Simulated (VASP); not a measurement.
# SiNi (Pnma) in VASP: a series of runs

SiNi is run at these levels: PBE; tasks: single point.

Everything below comes from runs of VASP 6.6.1. Logs are shortened: lines on timing, memory, paths and dates and some standing lists are left out, and cuts for length are marked.

**1. The cell of the first run**

Symmetry: Pnma, No. 62, orthorhombic system. The conventional cell has a = 5.154 Å, b = 3.375 Å, c = 5.620 Å, α = 90.00°, β = 90.00°, γ = 90.00°. Si (site symmetry m) has 6 Ni at 2.29 to 2.41 Å and 2 Si at 2.67 Å within 3.0 Å. Within 3.0 Å of Ni (site symmetry m) lie 6 Si at 2.29 to 2.41 Å and 4 Ni at 2.67 to 2.71 Å.

**2. Single point, PBE**

INCAR reads:

```
SYSTEM = SiNi
PREC = Accurate
ENCUT = 520
EDIFF = 1E-7
ISMEAR = 0
SIGMA = 0.1
LREAL = .False.
LASPH = .True.
NELM = 60
ALGO = Normal
ISIF = 2
LWAVE = .False.
LCHARG = .False.
GGA = PE
NBANDS = 38
```

KPOINTS reads:

```
Automatic mesh
0
Gamma
  8 10 6
  0 0 0
```

POSCAR reads:

```
SiNi
1.0
    5.1540862139      0.0000000000      0.0000000000
    0.0000000000      3.3754898144      0.0000000000
    0.0000000000      0.0000000000      5.6197143949
Si Ni
4 4
Direct
    0.3212470319      0.7500000000      0.0840781133
    0.1787529681      0.2500000000      0.5840781133
    0.8212470319      0.7500000000      0.4159218867
    0.6787529681      0.2500000000      0.9159218867
    0.0082176515      0.2500000000      0.1884869078
    0.4917823485      0.7500000000      0.6884869078
    0.5082176515      0.2500000000      0.3115130922
    0.9917823485      0.7500000000      0.8115130922
```

Potentials or basis: VASP PAW PBE potentials, release 64 (Si, Ni).

Launch:

```console
> cat potpaw_PBE.64/Si/POTCAR potpaw_PBE.64/Ni/POTCAR > POTCAR
> mpirun -np 1 vasp_std > vasp.out
```

OUTCAR:

```text
SYSTEM = SiNi
   PREC = Accurate
   ENCUT = 520
   EDIFF = 1E-7
   ISMEAR = 0
   LREAL = .False.
   LASPH = .True.
   NELM = 60
   ISIF = 2
   GGA = PE

 ion  position               nearest neighbor table
   1  0.321  0.750  0.084-   8 2.29   7 2.33   7 2.33   6 2.39   5 2.41   5 2.41   4 2.67   4 2.67

   2  0.179  0.250  0.584-   7 2.29   8 2.33   8 2.33   5 2.39   6 2.41   6 2.41   3 2.67   3 2.67

   3  0.821  0.750  0.416-   6 2.29   5 2.33   5 2.33   8 2.39   7 2.41   7 2.41   2 2.67   2 2.67

   4  0.679  0.250  0.916-   5 2.29   6 2.33   6 2.33   7 2.39   8 2.41   8 2.41   1 2.67   1 2.67

   5  0.008  0.250  0.188-   4 2.29   3 2.33   3 2.33   2 2.39   1 2.41   1 2.41   7 2.67   7 2.67
                             8 2.71   8 2.71
   6  0.492  0.750  0.688-   3 2.29   4 2.33   4 2.33   1 2.39   2 2.41   2 2.41   8 2.67   8 2.67
                             7 2.71   7 2.71
   7  0.508  0.250  0.312-   2 2.29   1 2.33   1 2.33   4 2.39   3 2.41   3 2.41   5 2.67   5 2.67
                             6 2.71   6 2.71
   8  0.992  0.750  0.812-   1 2.29   2 2.33   2 2.33   3 2.39   4 2.41   4 2.41   6 2.67   6 2.67
                             5 2.71   5 2.71

  LATTYP: Found a simple orthorhombic cell.
 ALAT       =     3.3754898144
 B/A-ratio  =     1.5269150545
 C/A-ratio  =     1.6648589402

  Lattice vectors:

 A1 = (   0.0000000000,  -3.3754898144,   0.0000000000)
 A2 = (   5.1540862139,   0.0000000000,   0.0000000000)
 A3 = (   0.0000000000,   0.0000000000,   5.6197143949)

Analysis of symmetry for initial positions (statically):
=====================================================================
 Subroutine PRICEL returns:
 Original cell was already a primitive cell.

 Routine SETGRP: Setting up the symmetry group for a
 simple orthorhombic supercell.

 Subroutine GETGRP returns: Found  8 space group operations
 (whereof  2 operations were pure point group operations)
 out of a pool of  8 trial point group operations.

The static configuration has the point symmetry S_2 .
 The point group associated with its full space group is D_2h.

Analysis of symmetry for dynamics (positions and initial velocities):
=====================================================================
 Subroutine PRICEL returns:
 Original cell was already a primitive cell.

 Routine SETGRP: Setting up the symmetry group for a
 simple orthorhombic supercell.

 Subroutine GETGRP returns: Found  8 space group operations
 (whereof  2 operations were pure point group operations)
 out of a pool of  8 trial point group operations.

[... 119 lines left out ...]
   ISIF   =      2    stress and relaxation
   ISYM   =      2    0-nonsym 1-usesym 2-fastsym
   POTIM  = 0.5000    time-step for ionic-motion
   TEBEG  =    0.0;   TEEND  =   0.0 temperature during run
   PSTRESS=    0.0 pullay stress
   NELECT =      56.0000    total number of electrons
   NUPDOWN=      -1.0000    fix difference up-down
   EMIN   =  10.00;   EMAX   =-10.00  energy-range for DOS
   EFERMI =   0.00;   METHOD = LEGACY
   ISMEAR =     0;   SIGMA  =   0.10  broadening in eV -4-tet -1-fermi 0-gaus
   EFERMI_NEDOS =   21; number of points for ismear=-14 and -15
   IALGO  =     38    algorithm
   IMIX   =      4    mixing-type and parameters
     AMIX     =   0.40;   BMIX     =  1.00
     AMIX_MAG =   1.60;   BMIX_MAG =  1.00
  volume/ion in A,a.u.               =      12.22        82.47
  Fermi-wavevector in a.u.,A,eV,Ry     =   1.359575  2.569225 25.149621  1.848445
  Thomas-Fermi vector in A             =   2.486311
   LORBIT       =      0    0 simple, 1 ext, 2 COOP (PROOUT), +10 PAW based schemes
   GGA     = PE    functional components
   LHFCALC =     F    Hartree Fock is set to
   AEXX    =    0.0000 exact exchange contribution
   IVDW    =     0    specifies the selected vdW correction
   LEPSILON=     F    determine dielectric tensor
   LRPA    =     F    only Hartree local field effects (RPA)
 non-spin polarized calculation
 Gauss-broadening in eV      SIGMA  =   0.10
  energy-cutoff  :      520.00
  volume of cell :       97.77
 maximum number of plane-waves:      2672
 NGX is ok and might be reduce to    40

 number of electron      55.9999990 magnetization

 Free energy of the ion-electron system (eV)
  ---------------------------------------------------
  ext. energy  EPLUGINS =         0.00000000
  ---------------------------------------------------
  free energy    TOTEN  =       -47.60815548 eV

  energy without entropy =      -47.60037252  energy(sigma->0) =      -47.60426400

 E-fermi :  10.2973     XC(G=0): -12.1673

 val. band max:       10.2838793128   @ k =   0.1250   0.4000   0.0000
 cond. band min:      10.3275256891   @ k =   0.2500   0.5000   0.0000
 fundamental gap:      0.0436463763
 Fermi energy:        10.2972618358

 k-point     1 :       0.0000    0.0000    0.0000
  band No.  band energies     occupation
      1      -2.6193      2.00000
      2       0.7029      2.00000
      3       1.9848      2.00000
      4       2.5670      2.00000
      5       3.8648      2.00000
      6       4.3325      2.00000
[... 973 lines left out ...]
     37      16.2414      0.00000
     38      16.8262      0.00000

 [... further k-points ...]

------------------------ aborting loop because EDIFF is reached ----------------------------------------

  FORCE on cell =-STRESS in cart. coord.  units (eV):
  Direction    XX          YY          ZZ          XY          YZ          ZX
  --------------------------------------------------------------------------------------
  -------------------------------------------------------------------------------------
  Total        0.0471806     -0.0402846      0.0491276      0.0000000      0.0000000      0.0000000
  in kB        0.7731630     -0.6601558      0.8050690      0.0000000      0.0000000      0.0000000
  external PRESSURE =       0.3060254 kB  Pullay stress =       0.0000000 kB

 VOLUME and BASIS-vectors are now :
 -----------------------------------------------------------------------------
  energy-cutoff  :      520.00
  volume of cell :       97.77
      direct lattice vectors                 reciprocal lattice vectors
     5.154086214  0.000000000  0.000000000     0.194020813  0.000000000  0.000000000
     0.000000000  3.375489814  0.000000000     0.000000000  0.296253301  0.000000000
     0.000000000  0.000000000  5.619714395     0.000000000  0.000000000  0.177944986

 POSITION                                       TOTAL-FORCE (eV/Angst)
 -----------------------------------------------------------------------------------
      1.65573      2.53162      0.47249         0.001148      0.000000      0.002490
      0.92131      0.84387      3.28235        -0.001148     -0.000000      0.002490
      4.23278      2.53162      2.33736         0.001148      0.000000     -0.002490
      3.49835      0.84387      5.14722        -0.001148      0.000000     -0.002490
      0.04235      0.84387      1.05924         0.013261     -0.000000     -0.001859
      2.53469      2.53162      3.86910        -0.013261      0.000000     -0.001859
      2.61940      0.84387      1.75061         0.013261     -0.000000      0.001859
      5.11173      2.53162      4.56047        -0.013261      0.000000      0.001859
 -----------------------------------------------------------------------------------
    total drift:                               -0.000000      0.000000     -0.000000

  FREE ENERGIE OF THE ION-ELECTRON SYSTEM (eV)
  ---------------------------------------------------
  free  energy   TOTEN  =       -47.6081554750 eV

  energy  without entropy=      -47.6003725159  energy(sigma->0) =      -47.60426400
```

OSZICAR:

```text
N       E                     dE             d eps       ncg     rms          rms(c)
DAV:   1     0.368875128820E+03    0.36888E+03   -0.24284E+04  9120   0.173E+03
DAV:   2    -0.228916572775E+02   -0.39177E+03   -0.37555E+03  9126   0.364E+02
DAV:   3    -0.535907073903E+02   -0.30699E+02   -0.29574E+02 10258   0.121E+02
DAV:   4    -0.546168157000E+02   -0.10261E+01   -0.10197E+01 10762   0.203E+01
DAV:   5    -0.546520087880E+02   -0.35193E-01   -0.35180E-01 11240   0.363E+00    0.279E+01
DAV:   6    -0.645551793775E+02   -0.99032E+01   -0.13410E+02 10588   0.171E+02    0.379E+01
DAV:   7    -0.475972771767E+02    0.16958E+02   -0.43318E+01 10686   0.106E+02    0.609E+00
DAV:   8    -0.477200852580E+02   -0.12281E+00   -0.65426E+00 13366   0.200E+01    0.386E+00
DAV:   9    -0.476104128717E+02    0.10967E+00   -0.58746E-01 11348   0.980E+00    0.771E-01
DAV:  10    -0.476095349617E+02    0.87791E-03   -0.23083E-02 11074   0.166E+00    0.485E-01
DAV:  11    -0.476082028112E+02    0.13322E-02   -0.44952E-03 12838   0.829E-01    0.115E-01
DAV:  12    -0.476082001384E+02    0.26728E-05   -0.32207E-04 10584   0.119E-01    0.669E-02
DAV:  13    -0.476081553932E+02    0.44745E-04   -0.72518E-05 14174   0.102E-01    0.203E-02
DAV:  14    -0.476081556680E+02   -0.27481E-06   -0.17124E-05 10278   0.214E-02    0.461E-03
DAV:  15    -0.476081550393E+02    0.62878E-06   -0.51222E-07 10100   0.471E-03    0.306E-03
DAV:  16    -0.476081553841E+02   -0.34482E-06   -0.12225E-07  5796   0.490E-03    0.738E-04
DAV:  17    -0.476081554750E+02   -0.90929E-07   -0.61949E-08  5352   0.170E-03
   1 F= -.47608155E+02 E0= -.47604264E+02  d E =-.778296E-02
```

Wall time 12 min (1 thread of Intel Xeon Platinum 8259CL at 2.50GHz (Skylake/Cascade Lake), shared host); peak memory 0.45 GiB.

Results:

| Property | Result |
| --- | --- |
| Free energy | -47.6082 eV |
| Pressure | 0.0 GPa |
| Largest force | 0.013 eV/Å |
| Band gap on the k mesh | zero (bands 28 and 29 overlap by 1.80 eV) |

Forces on the atoms (eV/Å):
```
Si   0.001  0.000  0.002
Si  -0.001  0.000  0.002
Si   0.001  0.000 -0.002
Si  -0.001  0.000 -0.002
Ni   0.013  0.000 -0.002
Ni  -0.013  0.000 -0.002
Ni   0.013  0.000  0.002
Ni  -0.013  0.000  0.002
```

[end of part 1 of 2]

The gap in the log of VASP goes by the Fermi energy; the results here count the filled bands.